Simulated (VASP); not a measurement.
# C in VASP: single point with PBEsol+D4

Aim: the single point of C with PBEsol+D4.

Program: VASP 6.6.1. These are calculated values, not measurements. Logs are shortened: lines on timing, memory, paths and dates and some standing lists are left out, and cuts for length are marked.

**1. The cell of the first run**

The cell holds a slab with vacuum, 6 atoms: a = 4.166 Å, b = 4.166 Å, c = 25.220 Å, α = 90.00°, β = 90.00°, γ = 120.00°.

**2. Single point, PBEsol+D4**

File INCAR:

```
ALGO = Normal ; DIPOL = 0.5 0.5 0.296
EDIFF = 1E-6 ; ENCUT = 520
GGA = PS ; GGA_COMPAT = False
IDIPOL = 3 ; ISIF = 2
ISMEAR = 0 ; IVDW = 13
LASPH = True ; LCHARG = True
LDIPOL = True ; LELF = True
LREAL = False ; LVACPOTAV = True
LVHAR = True ; LWAVE = False
NBANDS = 21 ; NELM = 120
NELMDL = -8 ; PREC = Accurate
SIGMA = 0.04
```

File KPOINTS:

```
k-points
0
Gamma
  9 9 1
```

File POSCAR:

```
C
1.0
    0.0000000000      4.1661681265      0.0000000000
   -3.6080074340     -2.0830840633      0.0000000000
    0.0000000000      0.0000000000     25.2200000000
C
6
Direct
    0.6666666667      0.6666666667      0.2963056726
    0.3333197571      0.9999936318      0.2963056661
    0.9999936349      0.3333405459      0.2963056656
    0.3333266971      0.3333336134      0.2964166581
    0.9999933610      0.6666669486      0.2961055672
    0.6666600326      1.0000002843      0.2964086087
```

Potentials or basis: VASP PAW PBE potentials, release 64 (C).

Launch:

```bash
$ cat potpaw_PBE.64/C/POTCAR > POTCAR
$ mpirun -np 1 vasp_std > vasp.out
```

OUTCAR:

```text
EDIFF = 1E-6
   ENCUT = 520
   GGA = PS
   ISIF = 2
   ISMEAR = 0
   IVDW = 13
   LASPH = True
   LREAL = False
   NELM = 120
   NELMDL = -8
   PREC = Accurate

 ion  position               nearest neighbor table
   1  0.667  0.667  0.296-   5 1.39   4 1.39   6 1.39
   2  0.333  1.000  0.296-   5 1.39   4 1.39   6 1.39
   3  1.000  0.333  0.296-   5 1.39   4 1.39   6 1.39
   4  0.333  0.333  0.296-   1 1.39   2 1.39   3 1.39
   5  1.000  0.667  0.296-   3 1.39   2 1.39   1 1.39
   6  0.667  0.000  0.296-   3 1.39   1 1.39   2 1.39

  LATTYP: Found a hexagonal cell.
 ALAT       =     4.1661681265
 C/A-ratio  =     6.0535243020

  Lattice vectors:

 A1 = (   0.0000000000,   4.1661681265,   0.0000000000)
 A2 = (  -3.6080074340,  -2.0830840633,   0.0000000000)
 A3 = (   0.0000000000,   0.0000000000,  25.2200000000)

Analysis of symmetry for initial positions (statically):
=====================================================================
 Subroutine PRICEL returns:
 Original cell was already a primitive cell.

 Routine SETGRP: Setting up the symmetry group for a
 hexagonal supercell.

 Subroutine GETGRP returns: Found  6 space group operations
 (whereof  1 operations were pure point group operations)
 out of a pool of 24 trial point group operations.

The static configuration has the point symmetry C_1 .
 The point group associated with its full space group is C_3v.

Analysis of symmetry for dynamics (positions and initial velocities):
=====================================================================
 Subroutine PRICEL returns:
 Original cell was already a primitive cell.

 Routine SETGRP: Setting up the symmetry group for a
 hexagonal supercell.

 Subroutine GETGRP returns: Found  6 space group operations
 (whereof  1 operations were pure point group operations)
 out of a pool of 24 trial point group operations.

The dynamic configuration has the point symmetry C_1 .
 The point group associated with its full space group is C_3v.

 Subroutine INISYM returns: Found  6 space group operations
 (whereof  1 operations are pure point group operations),
 and found     1 'primitive' translations

----------------------------------------------------------------------------------------

                                     Primitive cell

  volume of cell :     379.0961

  direct lattice vectors                    reciprocal lattice vectors
     0.000000000  4.166168126  0.000000000    -0.138580646  0.240028719  0.000000000
    -3.608007434 -2.083084063  0.000000000    -0.277161291  0.000000000  0.000000000
     0.000000000  0.000000000 25.220000000     0.000000000  0.000000000  0.039651071

  length of vectors
     4.166168126  4.166168127 25.220000000     0.277161291  0.277161291  0.039651071

  position of ions in fractional coordinates (direct lattice)
     0.666666667  0.666666667  0.296305673
     0.333319757  0.999993632  0.296305666
     0.999993635  0.333340546  0.296305666
     0.333326697  0.333333613  0.296416658
     0.999993361  0.666666949  0.296105567
     0.666660033  0.000000284  0.296408609

  ion indices of the primitive-cell ions
   primitive index   ion index
                 1           1
                 2           2
                 3           3
                 4           4
                 5           5
                 6           6

----------------------------------------------------------------------------------------

 KPOINTS: k-points

Automatic generation of k-mesh.
 Grid dimensions read from file:
 generate k-points for:    9    9    1

 Generating k-lattice:

  Cartesian coordinates                     Fractional coordinates (reciprocal lattice)
    -0.015397850  0.026669858  0.000000000     0.111111111  0.000000000  0.000000000
    -0.030795699  0.000000000  0.000000000     0.000000000  0.111111111  0.000000000
     0.000000000  0.000000000  0.039651071     0.000000000  0.000000000  1.000000000

  Length of vectors
     0.030795699  0.030795699  0.039651071

  Shift w.r.t. Gamma in fractional coordinates (k-lattice)
     0.000000000  0.000000000  0.000000000

 Subroutine IBZKPT returns following result:
 ===========================================

 Found     12 irreducible k-points:

 Following reciprocal coordinates:
            Coordinates               Weight
  0.000000  0.000000  0.000000      1.000000
  0.111111  0.000000  0.000000      6.000000
  0.222222  0.000000  0.000000      6.000000
  0.333333  0.000000  0.000000      6.000000
  0.444444  0.000000  0.000000      6.000000
  0.111111  0.111111  0.000000      6.000000
  0.222222  0.111111  0.000000     12.000000
  0.333333  0.111111  0.000000     12.000000
  0.444444  0.111111  0.000000      6.000000
  0.222222  0.222222  0.000000      6.000000
  0.333333  0.222222  0.000000     12.000000
  0.333333  0.333333  0.000000      2.000000
   k-points           NKPTS =     12   k-points in BZ     NKDIM =     12   number of bands    NBANDS=     21
   number of dos      NEDOS =    301   number of ions     NIONS =      6
   total plane-waves  NPLWV = 196608
   dimension x,y,z NGX =    32 NGY =   32 NGZ =  192
   dimension x,y,z NGXF=    64 NGYF=   64 NGZF=  384
   ions per type =               6
   NGX,Y,Z   is equivalent  to a cutoff of  12.77, 12.77, 12.66 a.u.
   NGXF,Y,Z  is equivalent  to a cutoff of  25.54, 25.54, 25.31 a.u.
 SYSTEM =  unknown system
   PREC   = accura    normal or accurate (medium, high low for compatibility)
   ISTART =      0    job   : 0-new  1-cont  2-samecut
   ICHARG =      2    charge: 1-file 2-atom 10-const
   ISPIN  =      1    spin polarized calculation?
   LNONCOLLINEAR =      F non collinear calculations
   LSORBIT =      F    spin-orbit coupling
   LASPH  =      T    aspherical Exc in radial PAW
   ENCUT  =  520.0 eV  38.22 Ry    6.18 a.u.   7.75  7.75 46.89*2*pi/ulx,y,z
   NELM   =    120;   NELMIN=  2; NELMDL= -8     # of ELM steps
   EDIFF  = 0.1E-05   stopping-criterion for ELM
   LREAL  =      F    real-space projection
   EDIFFG = 0.1E-04   stopping-criterion for IOM
   NSW    =      0    number of steps for IOM
   IBRION =     -1    ionic relax: 0-MD 1-quasi-New 2-CG
   NFREE  =      0    steps in history (QN), initial steepest desc. (CG)
   ISIF   =      2    stress and relaxation
   ISYM   =      2    0-nonsym 1-usesym 2-fastsym
   POTIM  = 0.5000    time-step for ionic-motion
   TEBEG  =    0.0;   TEEND  =   0.0 temperature during run
   PSTRESS=    0.0 pullay stress
   NELECT =      24.0000    total number of electrons
   NUPDOWN=      -1.0000    fix difference up-down
   EMIN   =  10.00;   EMAX   =-10.00  energy-range for DOS
   EFERMI =   0.00;   METHOD = LEGACY
   ISMEAR =     0;   SIGMA  =   0.04  broadening in eV -4-tet -1-fermi 0-gaus
   EFERMI_NEDOS =   21; number of points for ismear=-14 and -15
   IALGO  =     38    algorithm
   IMIX   =      4    mixing-type and parameters
     AMIX     =   0.40;   BMIX     =  1.00
     AMIX_MAG =   1.60;   BMIX_MAG =  1.00
  volume/ion in A,a.u.               =      63.18       426.38
  Fermi-wavevector in a.u.,A,eV,Ry     =   0.652472  1.232994  5.792275  0.425720
  Thomas-Fermi vector in A             =   1.722404
   LORBIT       =      0    0 simple, 1 ext, 2 COOP (PROOUT), +10 PAW based schemes
   GGA     = PS    functional components
   LHFCALC =     F    Hartree Fock is set to
   AEXX    =    0.0000 exact exchange contribution
   IVDW    =    13    specifies the selected vdW correction
   LEPSILON=     F    determine dielectric tensor
   LRPA    =     F    only Hartree local field effects (RPA)
 non-spin polarized calculation
 Gauss-broadening in eV      SIGMA  =   0.04
  energy-cutoff  :      520.00
  volume of cell :      379.10
 maximum number of plane-waves:     10251
 NGX is ok and might be reduce to    32

 dipolmoment           0.000000      0.000000     -0.000000 electrons x Angstroem

 number of electron      24.0000000 magnetization

 dipolmoment           0.000000      0.000000      0.000001 electrons x Angstroem

 Free energy of the ion-electron system (eV)
  ---------------------------------------------------
  ext. energy  EPLUGINS =         0.00000000
  ---------------------------------------------------
  free energy    TOTEN  =       -57.61707730 eV

  energy without entropy =      -57.61596286  energy(sigma->0) =      -57.61652008

 E-fermi :  -2.8846     XC(G=0):  -1.7416

 val. band max:       -2.8848019104   @ k =   0.0000   0.0000   0.0000
 cond. band min:      -2.8845039737   @ k =   0.0000   0.0000   0.0000
 fundamental gap:      0.0002979367
 Fermi energy:        -2.8845590834

 k-point     1 :       0.0000    0.0000    0.0000
  band No.  band energies     occupation
      1     -22.9735      2.00000
      2     -15.6348      2.00000
      3     -15.6345      2.00000
      4     -15.6345      2.00000
      5     -15.6343      2.00000
      6     -14.0449      2.00000
[... 13 lines left out ...]
     20       3.0843      0.00000
     21       3.4738      0.00000

 k-point     2 :       0.1111    0.0000    0.0000
  band No.  band energies     occupation
      1     -22.8719      2.00000
      2     -16.8163      2.00000
      3     -16.3085      2.00000
      4     -15.6121      2.00000
      5     -14.7966      2.00000
      6     -13.4932      2.00000
[... 13 lines left out ...]
     20       3.2253      0.00000
     21       3.6141      0.00000

 k-point     3 :       0.2222    0.0000    0.0000
  band No.  band energies     occupation
      1     -22.5677      2.00000
      2     -18.1599      2.00000
      3     -16.8157      2.00000
      4     -16.0579      2.00000
      5     -13.8002      2.00000
      6     -12.5098      2.00000
[... 13 lines left out ...]
     20       3.6480      0.00000
     21       4.0352      0.00000
[... 169 lines left out ...]
 k-point    11 :       0.3333    0.2222    0.0000
  band No.  band energies     occupation
      1     -21.0613      2.00000
      2     -20.1712      2.00000
      3     -19.2929      2.00000
      4     -14.1756      2.00000
      5     -12.6515      2.00000
      6     -11.1627      2.00000
[... 13 lines left out ...]
     20       4.5235      0.00000
     21       4.7851      0.00000

 k-point    12 :       0.3333    0.3333    0.0000
  band No.  band energies     occupation
      1     -20.2691      2.00000
      2     -20.2689      2.00000
      3     -20.2688      2.00000
      4     -12.7017      2.00000
      5     -12.7016      2.00000
      6     -12.7016      2.00000
[... 13 lines left out ...]
     20       4.8860      0.00000
     21       4.8861      0.00000

------------------------ aborting loop because EDIFF is reached ----------------------------------------

  DFT-D4 for vdW energy calculation

  Edisp (eV):   -0.30636

  FORCE on cell =-STRESS in cart. coord.  units (eV):
  Direction    XX          YY          ZZ          XY          YZ          ZX
  --------------------------------------------------------------------------------------
  -------------------------------------------------------------------------------------
  Total       9.65624     9.65624    -0.03410     0.00000     0.00000     0.00000
  in kB      40.81024    40.81024    -0.14410     0.00000     0.00000     0.00000
  external pressure =       27.16 kB  Pullay stress =        0.00 kB

 VOLUME and BASIS-vectors are now :
 -----------------------------------------------------------------------------
  energy-cutoff  :      520.00
  volume of cell :      379.10
      direct lattice vectors                 reciprocal lattice vectors
     0.000000000  4.166168126  0.000000000    -0.138580646  0.240028719  0.000000000
    -3.608007434 -2.083084063  0.000000000    -0.277161291  0.000000000  0.000000000
     0.000000000  0.000000000 25.220000000     0.000000000  0.000000000  0.039651071

 POSITION                                       TOTAL-FORCE (eV/Angst)
 -----------------------------------------------------------------------------------
     -2.40534      1.38872      7.47283        -0.000000     -0.001906      0.001929
     -3.60798     -0.69440      7.47283        -0.001651      0.000953      0.001929
     -1.20270      3.47177      7.47283         0.001651      0.000953      0.001929
     -1.20267      0.69433      7.47563         0.000000      0.000000     -0.029420
     -2.40534      2.77742      7.46778        -0.000000      0.000000      0.053053
     -0.00000      2.77742      7.47543        -0.000000      0.000000     -0.029420
 -----------------------------------------------------------------------------------
    total drift:                               -0.000291     -0.000231     -0.000222

  FREE ENERGIE OF THE ION-ELECTRON SYSTEM (eV)
  ---------------------------------------------------
  free  energy   TOTEN  =       -57.9234385498 eV

  energy  without entropy=      -57.9223241151  energy(sigma->0) =      -57.92288133

 vacuum level on the upper side and lower side of the slab         1.226         1.226
```

It took 4 min on 1 thread of Intel Xeon (Emerald Rapids), shared host; peak memory 0.48 GiB.

Results:

```
Free energy                : -57.9234 eV
Largest force              : 0.053 eV/Å
Band gap on the k mesh     : zero (filled and empty bands touch)
Dispersion energy per atom : -0.051 eV
```

Forces in eV/Å, atoms in the order of the input:
```
C    0.000 -0.002  0.002
C   -0.002  0.001  0.002
C    0.002  0.001  0.002
C    0.000  0.000 -0.029
C    0.000  0.000  0.053
C    0.000  0.000 -0.029
```

Caveat: the PAW data sets were made with another functional, which shifts forces and pressure a little.
